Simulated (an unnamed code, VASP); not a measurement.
## Mg3CdS4 in VASP and in the unnamed code

Contents of INCAR:

```
SYSTEM = Mg3CdS4
ALGO = Normal ; EDIFF = 1E-7
EDIFFG = -0.025 ; ENCUT = 600
GGA = PE ; IBRION = 2
ISIF = 3 ; ISMEAR = 0
LASPH = .True. ; LCHARG = .False.
LREAL = .False. ; LWAVE = .False.
NELM = 80 ; NSW = 80
PREC = Accurate ; SIGMA = 0.1
```

Contents of KPOINTS:

```
k-points
0
Gamma
  4 4 2
  0 0 0
```

POSCAR

```
Mg3CdS4
1.0
    3.6726525241      0.1213500327     -0.0198265825
    0.1213500327      3.6190214045      0.0000647047
   -0.0561801856      0.0001833459     10.6591984387
Mg Cd S
3 1 4
Direct
    0.0364689983     -0.0231343028      0.7521409380
    0.4637347560      0.5124180852      0.0070542197
   -0.0184603237      0.0371808510      0.2364102453
    0.4944103599      0.4571712871      0.4887076246
    0.0256093130      0.0306486703     -0.0062542937
    0.4866806383      0.5121451428      0.2391944981
   -0.0000300134     -0.0468270513      0.5117269539
    0.5115862716      0.5203973178      0.7710198141
```

Input for the unnamed code:

```yaml
crystal:
  lattice:
    - [3.6726525241, 0.1213500327, -0.0198265825]
    - [0.1213500327, 3.6190214045, 6.47047e-05]
    - [-0.0561801856, 0.0001833459, 10.6591984387]
  atoms:
    - { symbol: Mg, position: [0.0364689983, -0.0231343028, 0.752140938] }
    - { symbol: Mg, position: [0.463734756, 0.5124180852, 0.0070542197] }
    - { symbol: Mg, position: [-0.0184603237, 0.037180851, 0.2364102453] }
    - { symbol: Cd, position: [0.4944103599, 0.4571712871, 0.4887076246] }
    - { symbol: S, position: [0.025609313, 0.0306486703, -0.0062542937] }
    - { symbol: S, position: [0.4866806383, 0.5121451428, 0.2391944981] }
    - { symbol: S, position: [-3.00134e-05, -0.0468270513, 0.5117269539] }
    - { symbol: S, position: [0.5115862716, 0.5203973178, 0.7710198141] }
basis:
  ecutwfc: 420
kpoints:
  mp_grid: { grid: [4, 4, 2] }
hamiltonian:
  xc: pbe
scf:
  occupations: { method: gaussian, width: 0.1 }
  lower_state_search: "off"
output:
  forces: true
  stress: true
  eigenvalues: true
relax:
  adjacent_minimum: "off"
  f_tol: 0.025
  max_steps: 60
  cell: { stress_tol: 0.25 }
```

Change from the starting cell: cell x1, atoms moved at random (sigma 0.1 Å) and cell strained at random (1.5 %), then relaxed without symmetry.

Alike in both runs: task relaxation of cell and atoms; functional PBE; k mesh 4 × 4 × 2; occupations gaussian, width 0.1 eV; no spin polarisation.

|  | VASP | unnamed code |
| --- | --- | --- |
| version | VASP 6.6.1 | unnamed code |
| potentials or method | VASP PAW PBE potentials, release 64 (Mg, Cd, S), cutoff 600 eV | scalar-relativistic, plane waves, PAW |
| valence electrons in the cell | 42 | 74 |

The unnamed code gave:

| Quantity | Value |
| --- | --- |
| gap on the k mesh at the Fermi level, each at its own relaxed structure (eV) | 1.06 |
| relaxed volume (Å³/atom) | 18.75 |
| relaxed cell length with the largest relative difference (Å) | 10.596 |

Problem. Estimate VASP's values.

Solution. gap on the k mesh at the Fermi level, each at its own relaxed structure (eV): 1.05; relaxed volume (Å³/atom): 18.69; relaxed cell length with the largest relative difference (Å): 10.583.

VASP's potentials hold 42 valence electrons a cell and the unnamed code's 74, so a difference there can come from the potentials and not from the codes.

The k mesh is coarse, so the values compare programs but aren't converged.

Run times:

|  | VASP | unnamed code |
| --- | --- | --- |
| wall time | not given | 109 s |
| run on | 1 core | 1 thread |
| processor | AMD EPYC 7R13 (Zen 3) | Intel Xeon at 2.5 GHz (Skylake/Cascade Lake) |
| launch command | `mpirun -np 1 vasp_std > vasp.out` | `dft run input.yaml --threads 1 --pin off --max-ram 2560MiB --backend cpu --events-out ev --progress --plain --runs-dir out` |

Each run was timed once on a shared host, so it is rough. The unnamed code's time covers its whole relaxation, of 6 steps. The unnamed code was a development build.
